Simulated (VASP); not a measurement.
A run of VASP 6.6.1 is set up as follows.

Contents of INCAR:

```
  ALGO = Normal
  DIPOL = 0.5 0.5 0.500
  EDIFF = 1E-6
  ENCUT = 520
  GGA = PE
  GGA_COMPAT = False
  IDIPOL = 3
  ISIF = 2
  ISMEAR = 0
  IVDW = 12
  LASPH = True
  LCHARG = False
  LDIPOL = True
  LREAL = False
  LWAVE = False
  NBANDS = 16
  NELM = 120
  NELMDL = -8
  PREC = Accurate
  SIGMA = 0.02
```

KPOINTS

```
k-points
0
Gamma
  9 9 1
```

The input POSCAR:

```
ZnO
1.0
    3.2750000000      0.0000000000      0.0000000000
   -1.6375000000      2.8362331974      0.0000000000
    0.0000000000      0.0000000000     28.0000000000
Zn O
1 1
Direct
    0.3333333333      0.6666666667      0.5051071429
    0.6666666667      0.3333333333      0.4948928571
```

Potentials or basis: VASP PAW PBE potentials, release 64 (Zn, O).

Command:

```sh
$ cat potpaw_PBE.64/Zn/POTCAR potpaw_PBE.64/O/POTCAR > POTCAR
$ mpirun -np 1 vasp_std > vasp.out
```

**Question.** What does it give for the dispersion energy per atom?

**Answer.** -0.081 eV.

**Question.** What does it give for the largest force?

**Answer.** 0.852 eV/Å.

**Question.** Estimate the band gap on the k mesh.

**Answer.** 1.55 eV.

Forces on the atoms (eV/Å):
```
Zn   0.000  0.000 -0.852
O    0.000  0.000  0.852
```

Cost: the PBE+D3(BJ) single point behind this (2 atoms in its input) took 85 s (wall time) on one MPI rank of Intel Xeon 8481C. The host was shared, so the time is rough.
